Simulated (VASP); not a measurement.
Write the native input for VASP 6.6.1 that does the following.

```yaml
Task: single point
Functional: PBE
Potentials_or_basis: VASP PAW PBE potentials, release 64 (N, Ba_sv, H)
Cutoff: 520 eV
k_mesh: 5 × 6 × 3, shifted
Occupations: fermi-dirac, width 0.1 eV
Spin: no spin polarisation
Dipole_correction: no
k_mesh_for_the_DOS: 8 × 9 × 5
Occupations_for_the_DOS: tetrahedron
Further_INCAR_settings: ALGO = Normal; EDIFF = 1e-06; NBANDS = 21
```

Ba2HN:

```
CELL_PARAMETERS angstrom
4.07561 0.00439 0.02724
-2.03401 3.36717 -0.06803
0.04368 -2.35284 6.57323
ATOMIC_POSITIONS crystal
N 0.53436 0.03023 0.51195
Ba 0.19232 0.42162 0.72862
Ba 0.77084 0.52013 0.28809
H 0.02588 0.97769 0.99311
```

One way to write it, as run:

POSCAR

```
Ba2HN
1.0
    4.0756070000      0.0043850000      0.0272370000
   -2.0340060000      3.3671730000     -0.0680300000
    0.0436820000     -2.3528430000      6.5732290000
N Ba H
1 2 1
Direct
    0.5343630000      0.0302310000      0.5119520000
    0.1923210000      0.4216230000      0.7286160000
    0.7708420000      0.5201340000      0.2880920000
    0.0258810000      0.9776870000      0.9931100000
```

INCAR.step1

```
SYSTEM = Ba2HN
PREC = Accurate
ENCUT = 520
EDIFF = 1E-6
ISMEAR = -1
SIGMA = 0.1
LREAL = .FALSE.
LASPH = .TRUE.
NELM = 120
ALGO = Normal
ISIF = 2
LWAVE = .FALSE.
LCHARG = .TRUE.
GGA = PE
NBANDS = 21
GGA_COMPAT = .FALSE.
NEDOS = 2001
LORBIT = 11
```

KPOINTS.step1

```
Automatic mesh
0
Gamma
  5 6 3
  0.5 0 0.5
```

INCAR.step2

```
SYSTEM = Ba2HN
PREC = Accurate
ENCUT = 520
EDIFF = 1E-6
ISMEAR = -5
SIGMA = 0.1
LREAL = .FALSE.
LASPH = .TRUE.
NELM = 120
ALGO = Normal
ISIF = 2
LWAVE = .FALSE.
LCHARG = .FALSE.
GGA = PE
LORBIT = 11
NBANDS = 21
NEDOS = 1001
ICHARG = 11
GGA_COMPAT = .FALSE.
```

KPOINTS.step2

```
regular mesh
0
G
  8 9 5
  0 0 0
```

Potentials or basis: VASP PAW PBE potentials, release 64 (N, Ba_sv, H).

Command:

```bash
$ cat potpaw_PBE.64/N/POTCAR potpaw_PBE.64/Ba_sv/POTCAR potpaw_PBE.64/H/POTCAR > POTCAR
$ cp INCAR.step1 INCAR
$ cp KPOINTS.step1 KPOINTS
$ mpirun -np 1 vasp_std > vasp.out
$ cp INCAR.step2 INCAR
$ cp KPOINTS.step2 KPOINTS
$ mpirun -np 1 vasp_std > vasp.out
```

It gave:

```json
{
  "Valence electrons inside the program's atomic spheres": "N 3.59; Ba 8.09, 8.05; H 0.51"
}
```

Run time: 3.7 min on 1 thread of Intel(R) Xeon(R) Processor (Emerald Rapids), on a shared host, peak memory 0.45 GiB.
